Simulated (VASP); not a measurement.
A run of VASP 6.6.1 is set up as follows.

Contents of INCAR:

```
  PREC = Accurate
  ENCUT = 410
  EDIFF = 1E-6
  ISMEAR = -1
  SIGMA = 0.05
  LREAL = False
  LASPH = True
  NELM = 120
  ALGO = Normal
  ISIF = 2
  LWAVE = False
  LCHARG = True
  GGA = PS
  LELF = True
  LVHAR = True
  NBANDS = 96
  GGA_COMPAT = False
```

The input KPOINTS:

```
Automatic mesh
0
Gamma
  6 4 2
```

The input POSCAR:

```
Sn5Ge
1.0
    2.8377960000     -2.8377960000      0.0000000000
    0.0000000000      0.0000000000      5.6755920000
  -11.1572836176    -11.1572836176      0.0000000000
Sn Ge
10 2
Direct
    0.0000000000      0.0533430000      0.6596650000
    0.0000000000      0.1945270000      0.4848600000
    0.0000000000      0.0533430000      0.3100570000
    0.0000000000      0.1997960000      0.8333190000
    0.0000000000      0.1997990000      0.1364050000
    0.5000000000      0.5554730000      0.4848600000
    0.5000000000      0.6966570000      0.3100570000
    0.5000000000      0.5502040000      0.8333190000
    0.5000000000      0.5502010000      0.1364050000
    0.5000000000      0.6966570000      0.6596650000
    0.0000000000      0.9992680000      0.9848660000
    0.5000000000      0.7507320000      0.9848660000
```

Potentials or basis: VASP PAW PBE potentials, release 64 (Sn_d, Ge_d).

Run with:

```bash
$ cat potpaw_PBE.64/Sn_d/POTCAR potpaw_PBE.64/Ge_d/POTCAR > POTCAR
$ mpirun -np 1 vasp_std > vasp.out
```

(1) Predict the band gap on the k mesh.

(2) What does it give for the largest force?

Results:

(1) zero (bands 84 and 85 overlap by 1.91 eV).

(2) 0.018 eV/Å.

Caveat: the PAW data sets were made with another functional, which shifts forces and pressure a little; spin-orbit coupling is left out, which moves the levels of the heavy elements.

Timing: the PBEsol single point behind this (12 atoms in its input) needed 18 min on one MPI rank of Intel Xeon 8259CL. The host was shared with other jobs, which can slow a run.
